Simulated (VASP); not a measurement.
Here is a VASP 6.6.1 calculation.

The input INCAR:

```
  PREC = Accurate
  ENCUT = 600
  EDIFF = 1E-6
  ISMEAR = 0
  SIGMA = 0.2
  LREAL = F
  LASPH = T
  NELM = 120
  ALGO = Normal
  ISIF = 2
  LWAVE = F
  LCHARG = F
  GGA = PE
  NBANDS = 49
  GGA_COMPAT = F
```

File KPOINTS:

```
regular mesh
0
Gamma
  4 4 3
```

Contents of POSCAR:

```
Zn5O3
1.0
    5.4897898443      0.0000000000      0.0000000000
   -2.7448949221      4.7542974666      0.0000000000
    0.0000000000      0.0000000000      5.7297482246
Zn O
5 3
Direct
    0.3333333333      0.6666666667      0.6977018508
    0.6666666667      0.3333333333      0.6977018508
    0.6666666667      0.3333333333      0.3022981492
    0.3333333333      0.6666666667      0.3022981492
    0.0000000000      0.0000000000      0.5000000000
    0.3333333333      0.6666666667      0.0000000000
    0.6666666667      0.3333333333      0.0000000000
    0.0000000000      0.0000000000      0.0000000000
```

Potentials or basis: VASP PAW PBE potentials, release 64 (Zn, O).

The run is started by

```bash
$ cat potpaw_PBE.64/Zn/POTCAR potpaw_PBE.64/O/POTCAR > POTCAR
$ mpirun -np 1 vasp_std > vasp.out
```

Question: What does it give for the largest force?

Answer: 0.154 eV/Å.

Question: Predict the pressure.

Answer: 0.7 GPa.

Forces on the atoms (eV/Å):
```
Zn   0.000  0.000 -0.154
Zn   0.000  0.000 -0.154
Zn   0.000  0.000  0.154
Zn   0.000  0.000  0.154
Zn   0.000  0.000  0.000
O    0.000  0.000  0.000
O    0.000  0.000  0.000
O    0.000  0.000  0.000
```

Caveat: the k points lie up to 0.37 Å⁻¹ apart.

Cost: the PBE single point behind this (8 atoms in its input) needed 1.8 min on one MPI rank of Intel Xeon 8481C. The host was shared with other jobs, which can slow a run.
